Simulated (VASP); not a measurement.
# ZrO2 (Fm-3m) in VASP: further runs

ZrO2 is run at these levels: PBEsol; tasks: single point, relaxation of cell and atoms.

Everything below comes from runs of VASP 6.6.1. Logs are shortened: lines on timing, memory, paths and dates and some standing lists are left out, and cuts for length are marked.

## 1. The cell of the first run

Symmetry: Fm-3m, No. 225, cubic system. Conventional cell: a = 5.058 Å, b = 5.058 Å, c = 5.058 Å, α = 90.00°, β = 90.00°, γ = 90.00°. Within 2.9 Å of Zr (site symmetry m-3m) lie 8 O at 2.19 Å. O (site symmetry -43m) has 4 Zr at 2.19 Å and 6 O at 2.53 Å within 2.9 Å.

## 2. Single point, PBEsol

Contents of INCAR:

```
SYSTEM = ZrO2
  ALGO = Normal
  EDIFF = 1E-6
  ENCUT = 600
  GGA = PS
  GGA_COMPAT = .FALSE.
  ISIF = 2
  ISMEAR = 0
  LASPH = .TRUE.
  LCHARG = .TRUE.
  LELF = .TRUE.
  LREAL = .FALSE.
  LVHAR = .TRUE.
  LWAVE = .FALSE.
  NBANDS = 19
  NELM = 120
  PREC = Accurate
  SIGMA = 0.01
```

Contents of KPOINTS:

```
k-points
0
G
  8 8 8
  0 0 0
```

Contents of POSCAR:

```
ZrO2
1.0
    0.0000000000      2.5287552248      2.5287552248
    2.5287552248      0.0000000000      2.5287552248
    2.5287552248      2.5287552248      0.0000000000
Zr O
1 2
Direct
    0.0000000000      0.0000000000      0.0000000000
    0.2500000000      0.2500000000      0.2500000000
    0.7500000000      0.7500000000      0.7500000000
```

Potentials or basis: VASP PAW PBE potentials, release 64 (Zr_sv, O).

Started as:

```
cat potpaw_PBE.64/Zr_sv/POTCAR potpaw_PBE.64/O/POTCAR > POTCAR
mpirun -np 1 vasp_std > vasp.out
```

OUTCAR:

```text
SYSTEM = ZrO2
   EDIFF = 1E-6
   ENCUT = 600
   GGA = PS
   ISIF = 2
   ISMEAR = 0
   LASPH = .TRUE.
   LREAL = .FALSE.
   NELM = 120
   PREC = Accurate

 ion  position               nearest neighbor table
   1  0.000  0.000  0.000-   2 2.19   3 2.19   3 2.19   3 2.19   3 2.19   2 2.19   2 2.19   2 2.19

   2  0.250  0.250  0.250-   1 2.19   1 2.19   1 2.19   1 2.19
   3  0.750  0.750  0.750-   1 2.19   1 2.19   1 2.19   1 2.19

  LATTYP: Found a face centered cubic cell.
 ALAT       =     5.0575104496

  Lattice vectors:

 A1 = (   0.0000000000,   2.5287552248,   2.5287552248)
 A2 = (   2.5287552248,   0.0000000000,   2.5287552248)
 A3 = (   2.5287552248,   2.5287552248,   0.0000000000)

Analysis of symmetry for initial positions (statically):
=====================================================================
 Subroutine PRICEL returns:
 Original cell was already a primitive cell.

 Routine SETGRP: Setting up the symmetry group for a
 face centered cubic supercell.

 Subroutine GETGRP returns: Found 48 space group operations
 (whereof 48 operations were pure point group operations)
 out of a pool of 48 trial point group operations.

The static configuration has the point symmetry O_h .

Analysis of symmetry for dynamics (positions and initial velocities):
=====================================================================
 Subroutine PRICEL returns:
 Original cell was already a primitive cell.

 Routine SETGRP: Setting up the symmetry group for a
 face centered cubic supercell.

 Subroutine GETGRP returns: Found 48 space group operations
 (whereof 48 operations were pure point group operations)
 out of a pool of 48 trial point group operations.

The dynamic configuration has the point symmetry O_h .

 Subroutine INISYM returns: Found 48 space group operations
 (whereof 48 operations are pure point group operations),
 and found     1 'primitive' translations

----------------------------------------------------------------------------------------

                                     Primitive cell

  volume of cell :      32.3408

  direct lattice vectors                    reciprocal lattice vectors
     0.000000000  2.528755225  2.528755225    -0.197725741  0.197725741  0.197725741
     2.528755225  0.000000000  2.528755225     0.197725741 -0.197725741  0.197725741
     2.528755225  2.528755225  0.000000000     0.197725741  0.197725741 -0.197725741

  length of vectors
     3.576199935  3.576199935  3.576199935     0.342471029  0.342471029  0.342471029

  position of ions in fractional coordinates (direct lattice)
     0.000000000  0.000000000  0.000000000
     0.250000000  0.250000000  0.250000000
     0.750000000  0.750000000  0.750000000

  ion indices of the primitive-cell ions
   primitive index   ion index
                 1           1
                 2           2
                 3           3

----------------------------------------------------------------------------------------

 KPOINTS: k-points

Automatic generation of k-mesh.
 Grid dimensions read from file:
 generate k-points for:    8    8    8

 Generating k-lattice:

  Cartesian coordinates                     Fractional coordinates (reciprocal lattice)
    -0.024715718  0.024715718  0.024715718     0.125000000  0.000000000  0.000000000
     0.024715718 -0.024715718  0.024715718     0.000000000  0.125000000  0.000000000
     0.024715718  0.024715718 -0.024715718     0.000000000  0.000000000  0.125000000

  Length of vectors
     0.042808879  0.042808879  0.042808879

  Shift w.r.t. Gamma in fractional coordinates (k-lattice)
     0.000000000  0.000000000  0.000000000

 Subroutine IBZKPT returns following result:
 ===========================================

 Found     29 irreducible k-points:

 Following reciprocal coordinates:
            Coordinates               Weight
  0.000000  0.000000  0.000000      1.000000
  0.125000  0.000000  0.000000      8.000000
  0.250000  0.000000  0.000000      8.000000
  0.375000  0.000000  0.000000      8.000000
  0.500000  0.000000  0.000000      4.000000
  0.125000  0.125000  0.000000      6.000000
[... 16 lines left out ...]
  0.500000  0.250000  0.125000     48.000000
 -0.375000  0.250000  0.125000     24.000000
 [... further k-points ...]
   k-points           NKPTS =     29   k-points in BZ     NKDIM =     29   number of bands    NBANDS=     19
   number of dos      NEDOS =    301   number of ions     NIONS =      3
   total plane-waves  NPLWV =  27000
   dimension x,y,z NGX =    30 NGY =   30 NGZ =   30
   dimension x,y,z NGXF=    60 NGYF=   60 NGZF=   60
   ions per type =               1   2
   NGX,Y,Z   is equivalent  to a cutoff of  13.95, 13.95, 13.95 a.u.
   NGXF,Y,Z  is equivalent  to a cutoff of  27.89, 27.89, 27.89 a.u.
 SYSTEM =  ZrO2
   PREC   = accura    normal or accurate (medium, high low for compatibility)
   ISTART =      0    job   : 0-new  1-cont  2-samecut
   ICHARG =      2    charge: 1-file 2-atom 10-const
   ISPIN  =      1    spin polarized calculation?
   LNONCOLLINEAR =      F non collinear calculations
   LSORBIT =      F    spin-orbit coupling
   LASPH  =      T    aspherical Exc in radial PAW
   ENCUT  =  600.0 eV  44.10 Ry    6.64 a.u.   7.14  7.14  7.14*2*pi/ulx,y,z
   NELM   =    120;   NELMIN=  2; NELMDL= -5     # of ELM steps
   EDIFF  = 0.1E-05   stopping-criterion for ELM
   LREAL  =      F    real-space projection
[... 7 lines left out ...]
   TEBEG  =    0.0;   TEEND  =   0.0 temperature during run
   PSTRESS=    0.0 pullay stress
   NELECT =      24.0000    total number of electrons
   NUPDOWN=      -1.0000    fix difference up-down
   EMIN   =  10.00;   EMAX   =-10.00  energy-range for DOS
   EFERMI =   0.00;   METHOD = LEGACY
   ISMEAR =     0;   SIGMA  =   0.01  broadening in eV -4-tet -1-fermi 0-gaus
   EFERMI_NEDOS =   21; number of points for ismear=-14 and -15
   IALGO  =     38    algorithm
   IMIX   =      4    mixing-type and parameters
     AMIX     =   0.40;   BMIX     =  1.00
     AMIX_MAG =   1.60;   BMIX_MAG =  1.00
  volume/ion in A,a.u.               =      10.78        72.75
  Fermi-wavevector in a.u.,A,eV,Ry     =   1.482160  2.800876 29.889259  2.196799
  Thomas-Fermi vector in A             =   2.595981
   LORBIT       =      0    0 simple, 1 ext, 2 COOP (PROOUT), +10 PAW based schemes
   GGA     = PS    functional components
   LHFCALC =     F    Hartree Fock is set to
   AEXX    =    0.0000 exact exchange contribution
   IVDW    =     0    specifies the selected vdW correction
   LEPSILON=     F    determine dielectric tensor
   LRPA    =     F    only Hartree local field effects (RPA)
 non-spin polarized calculation
 Gauss-broadening in eV      SIGMA  =   0.01
  energy-cutoff  :      600.00
  volume of cell :       32.34
 maximum number of plane-waves:      1106
 NGX is ok and might be reduce to    30
   NGX = 15   NGY = 15   NGZ = 15

 number of electron      23.9999997 magnetization

 Free energy of the ion-electron system (eV)
  ---------------------------------------------------
  ext. energy  EPLUGINS =         0.00000000
  ---------------------------------------------------
  free energy    TOTEN  =       -29.92815768 eV

  energy without entropy =      -29.92815768  energy(sigma->0) =      -29.92815768

 E-fermi :   7.3693     XC(G=0): -12.1604

 val. band max:        7.3058989766   @ k =   0.5000   0.5000   0.0000
 cond. band min:      10.6393220422   @ k =   0.0000   0.0000   0.0000
 fundamental gap:      3.3334230656
 Fermi energy:         7.3693089863

 k-point     1 :       0.0000    0.0000    0.0000
  band No.  band energies     occupation
      1     -40.5539      2.00000
      2     -18.4181      2.00000
      3     -18.4181      2.00000
      4     -18.4181      2.00000
      5     -10.9259      2.00000
      6      -8.2433      2.00000
[... 11 lines left out ...]
     18      16.9423      0.00000
     19      21.6243      0.00000

 k-point     2 :       0.1250    0.0000    0.0000
  band No.  band energies     occupation
      1     -40.5461      2.00000
      2     -18.5440      2.00000
      3     -18.4296      2.00000
      4     -18.4296      2.00000
      5     -10.6917      2.00000
      6      -8.4107      2.00000
[... 11 lines left out ...]
     18      16.6994      0.00000
     19      21.3255      0.00000

 k-point     3 :       0.2500    0.0000    0.0000
  band No.  band energies     occupation
      1     -40.5274      2.00000
      2     -18.8254      2.00000
      3     -18.4573      2.00000
      4     -18.4573      2.00000
      5     -10.1961      2.00000
      6      -8.7005      2.00000
[... 11 lines left out ...]
     18      16.4753      0.00000
     19      20.6810      0.00000

 k-point     4 :       0.3750    0.0000    0.0000
  band No.  band energies     occupation
      1     -40.5085      2.00000
      2     -19.0811      2.00000
      3     -18.4848      2.00000
      4     -18.4848      2.00000
      5      -9.9363      2.00000
      6      -8.6953      2.00000
[... 11 lines left out ...]
     18      16.6381      0.00000
     19      20.8505      0.00000

 k-point     5 :       0.5000    0.0000    0.0000
  band No.  band energies     occupation
      1     -40.5007      2.00000
      2     -19.1809      2.00000
      3     -18.4960      2.00000
      4     -18.4960      2.00000
      5      -9.9345      2.00000
      6      -8.5696      2.00000
[... 11 lines left out ...]
     18      16.1717      0.00000
     19      21.4478      0.00000
[... 334 lines left out ...]
      2     -19.2405      2.00000
      3     -18.6128      2.00000
      4     -18.6128      2.00000
      5      -9.5337      2.00000
      6      -8.6456      2.00000
[... 11 lines left out ...]
     18      20.8230      0.00000
     19      20.9604      0.00000

 k-point    22 :       0.3750    0.2500    0.1250
  band No.  band energies     occupation
      1     -40.5133      2.00000
      2     -18.9126      2.00000
      3     -18.5814      2.00000
      4     -18.4938      2.00000
      5      -9.7310      2.00000
      6      -8.9715      2.00000
[... 11 lines left out ...]
     18      17.1060      0.00000
     19      21.5250      0.00000

 k-point    23 :       0.5000    0.2500    0.1250
  band No.  band energies     occupation
      1     -40.4982      2.00000
      2     -19.0329      2.00000
      3     -18.6840      2.00000
      4     -18.5252      2.00000
      5      -9.4774      2.00000
      6      -8.9687      2.00000
[... 11 lines left out ...]
     18      17.8454      0.00000
     19      21.7333      0.00000

 k-point    24 :      -0.3750    0.2500    0.1250
  band No.  band energies     occupation
      1     -40.4919      2.00000
      2     -19.0780      2.00000
      3     -18.7269      2.00000
      4     -18.5406      2.00000
      5      -9.5008      2.00000
      6      -8.8248      2.00000
[... 11 lines left out ...]
     18      17.8958      0.00000
     19      22.0205      0.00000

 [... further k-points ...]

------------------------ aborting loop because EDIFF is reached ----------------------------------------

  FORCE on cell =-STRESS in cart. coord.  units (eV):
  Direction    XX          YY          ZZ          XY          YZ          ZX
  --------------------------------------------------------------------------------------
  -------------------------------------------------------------------------------------
  Total        0.2523802      0.2523802      0.2523802      0.0000000      0.0000000      0.0000000
  in kB       12.5030382     12.5030382     12.5030382      0.0000000      0.0000000      0.0000000
  external PRESSURE =      12.5030382 kB  Pullay stress =       0.0000000 kB

 VOLUME and BASIS-vectors are now :
 -----------------------------------------------------------------------------
  energy-cutoff  :      600.00
  volume of cell :       32.34
      direct lattice vectors                 reciprocal lattice vectors
     0.000000000  2.528755225  2.528755225    -0.197725741  0.197725741  0.197725741
     2.528755225  0.000000000  2.528755225     0.197725741 -0.197725741  0.197725741
     2.528755225  2.528755225  0.000000000     0.197725741  0.197725741 -0.197725741

 POSITION                                       TOTAL-FORCE (eV/Angst)
 -----------------------------------------------------------------------------------
      0.00000      0.00000      0.00000        -0.000000     -0.000000     -0.000000
      1.26438      1.26438      1.26438         0.000000      0.000000      0.000000
      3.79313      3.79313      3.79313        -0.000000     -0.000000     -0.000000
 -----------------------------------------------------------------------------------
    total drift:                                0.000000     -0.000000      0.000000

  FREE ENERGIE OF THE ION-ELECTRON SYSTEM (eV)
  ---------------------------------------------------
  free  energy   TOTEN  =       -29.9281576801 eV

  energy  without entropy=      -29.9281576801  energy(sigma->0) =      -29.92815768
```

Wall time 58 s (1 thread of Intel Xeon 8259CL, shared host); peak memory 0.18 GiB.

What came out:

```
Free energy            : -29.9282 eV
Pressure               : 1.3 GPa
Band gap on the k mesh : 3.33 eV (least direct gap 3.77 eV)
```

Caveat: the PAW data sets were made with another functional, which shifts forces and pressure a little.

## 3. Relaxation of cell and atoms, PBEsol

This run uses another cell than the first one, of 10.82 Å³/atom.

Contents of INCAR:

```
SYSTEM = ZrO2
ALGO     = Normal         ! electronic algorithm
EDIFF    = 1E-7           ! SCF threshold, eV
EDIFFG   = -0.001         ! ionic threshold
ENCUT    = 600            ! plane-wave cutoff, eV
GGA      = PS             ! functional
GGA_COMPAT= .FALSE.      
IBRION   = 2              ! ionic algorithm
ISIF     = 3              ! what is computed and relaxed
ISMEAR   = 0              ! smearing method
LASPH    = .TRUE.         ! aspherical terms in the spheres
LCHARG   = .FALSE.        ! write CHGCAR
LREAL    = .FALSE.        ! projectors in reciprocal space
LWAVE    = .FALSE.        ! write WAVECAR
NELM     = 120            ! most SCF steps
NELMIN   = 4            
NSW      = 80             ! ionic steps
PREC     = Accurate       ! precision mode
SIGMA    = 0.01           ! smearing width, eV
```

KPOINTS is that of step 2.

Contents of POSCAR:

```
ZrO2
1.0
    0.0000000000      2.5321252559      2.5321252559
    2.5321252559      0.0000000000      2.5321252559
    2.5321252559      2.5321252559      0.0000000000
Zr O
1 2
Direct
    0.0000000000      0.0000000000      0.0000000000
    0.2500000000      0.2500000000      0.2500000000
    0.7500000000      0.7500000000      0.7500000000
```

Potentials or basis: VASP PAW PBE potentials, release 64 (Zr_sv, O).

Started as:

```
cat potpaw_PBE.64/Zr_sv/POTCAR potpaw_PBE.64/O/POTCAR > POTCAR
mpirun -np 1 vasp_std > vasp.out
```

Run time: 1.8 min. Hardware: 1 thread of Intel Xeon 8259CL, shared host; peak memory 0.18 GiB.

The run converged. Its results:

```
Free energy                           : -29.9293 eV
Relaxed volume                        : 10.83 Å³/atom
Relaxed cell                          : a = 3.582 Å, b = 3.582 Å, c = 3.582 Å, α = 60.00°, β = 60.00°, γ = 60.00°
Space group after relaxing (to 0.1 Å) : Fm-3m (No. 225)
Energy gained by relaxing             : 0.0 meV/atom
Ionic steps                           : 3
Pressure after relaxing               : 0.0 GPa
Band gap on the k mesh                : 3.32 eV (least direct gap 3.76 eV)
```

Final structure:
```
Zr O
1.0
     0.00000    2.53287    2.53287
     2.53287    0.00000    2.53287
     2.53287    2.53287    0.00000
Zr O
1 2
Direct
  0.00000 0.00000 0.00000
  0.25000 0.25000 0.25000
  0.75000 0.75000 0.75000
```

Levels at points of the mesh, in eV from the valence-band top:
```tsv
k point	band 9	band 10	band 11	band 12	band 13	band 14	band 15	band 16
(0.00, 0.00, 0.00)	-5.37	-0.55	-0.55	-0.55	3.32	3.32	6.48	9.58
(0.50, 0.00, 0.00)	-2.60	-2.52	-1.67	-1.67	4.00	4.00	6.22	8.63
(0.50, 0.50, 0.00)	-3.21	-1.54	-1.54	0.00	3.76	4.78	5.96	7.41
```

Caveat: the PAW data sets were made with another functional, which shifts forces and pressure a little. A k mesh can miss the band edges.

(Continued in part 2 of 2.)
